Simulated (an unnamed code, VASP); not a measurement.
## GaB2 in VASP and in the unnamed code

File INCAR:

```
PREC = Accurate
ENCUT = 500
EDIFF = 1E-7
ISMEAR = 0
SIGMA = 0.1
LREAL = False
LASPH = True
NELM = 120
ALGO = Normal
ISIF = 3
LWAVE = False
LCHARG = False
GGA = PE
IBRION = 2
NSW = 90
EDIFFG = -0.04
GGA_COMPAT = False
NELMIN = 4
```

KPOINTS

```
regular mesh
0
Gamma
  4 4 6
```

POSCAR

```
GaB2
1.0
    3.9133987234      0.0000000000      0.0000000000
    0.0000000000      4.7762729413      0.0000000000
    0.0000000000      0.0000000000      2.9816706648
Ga B
2 4
Direct
    0.0000000000      0.0000000000      0.0000000000
    0.5000000000      0.5000000000      0.5000000000
    0.2004000000      0.3787000000      0.0000000000
    0.7996000000      0.6213000000      0.0000000000
    0.7004000000      0.1213000000      0.5000000000
    0.2996000000      0.8787000000      0.5000000000
```

Input for the unnamed code:

```yaml
crystal:
  lattice:
    - [3.9133987234, 0.0, 0.0]
    - [0.0, 4.7762729413, 0.0]
    - [0.0, 0.0, 2.9816706648]
  atoms:
    - { symbol: Ga, position: [0.0, 0.0, 0.0] }
    - { symbol: Ga, position: [0.5, 0.5, 0.5] }
    - { symbol: B, position: [0.2004, 0.3787, 0.0] }
    - { symbol: B, position: [0.7996, 0.6213, 0.0] }
    - { symbol: B, position: [0.7004, 0.1213, 0.5] }
    - { symbol: B, position: [0.2996, 0.8787, 0.5] }
basis:
  ecutwfc: 420
kpoints:
  mp_grid: { grid: [4, 4, 6] }
hamiltonian:
  xc: pbe
scf:
  occupations: { method: gaussian, width: 0.1 }
  lower_state_search: "off"
output:
  forces: true
  stress: true
  eigenvalues: true
relax:
  adjacent_minimum: "off"
  f_tol: 0.04
  max_steps: 70
  cell: { stress_tol: 0.4 }
```

Alike in both runs: task relaxation of cell and atoms; functional PBE; k mesh 4 × 4 × 6; occupations gaussian, width 0.1 eV; no spin polarisation.

```csv
,VASP,unnamed code
version,VASP 6.6.1,unnamed code
potentials or method,"VASP PAW PBE potentials, release 64 (Ga_d, B), cutoff 500 eV","scalar-relativistic, plane waves, PAW"
valence electrons in the cell,38,38
```

VASP gave:

| Property | Result |
| --- | --- |
| gap on the k mesh at the Fermi level, each at its own relaxed structure (eV) | none |
| relaxed volume (Å³/atom) | 11.65 |
| relaxed length of the cell vector where the two differ most in proportion (Å) | 3.558 |

Problem. Estimate the unnamed code's values.

Solution. gap on the k mesh at the Fermi level, each at its own relaxed structure (eV): none; relaxed volume (Å³/atom): 11.66; relaxed length of the cell vector where the two differ most in proportion (Å): 3.560.

A gap of «none» marks a metal or a gap that the smearing closes.

The k mesh is coarse, so the values compare programs but aren't converged. Noted on VASP's run: the volume moved by over 15 %.

Run times:

|  | VASP | unnamed code |
| --- | --- | --- |
| wall time | not given | 96 s |
| run on | 1 core | 1 thread |
| processor | Intel Xeon 6975P-C (Granite Rapids) | Intel Xeon Platinum 8259CL (Skylake/Cascade Lake) |
| launch command | `mpirun -np 1 vasp_std > vasp.out` | `dft run input.yaml --threads 1 --pin off --max-ram 2560MiB --backend cpu --events-out ev --progress --plain --runs-dir out` |

Each run was timed once on a shared host, so it is rough. The unnamed code's time covers its whole relaxation, of 18 steps. The unnamed code was a development build. These times show the scale of the cost.
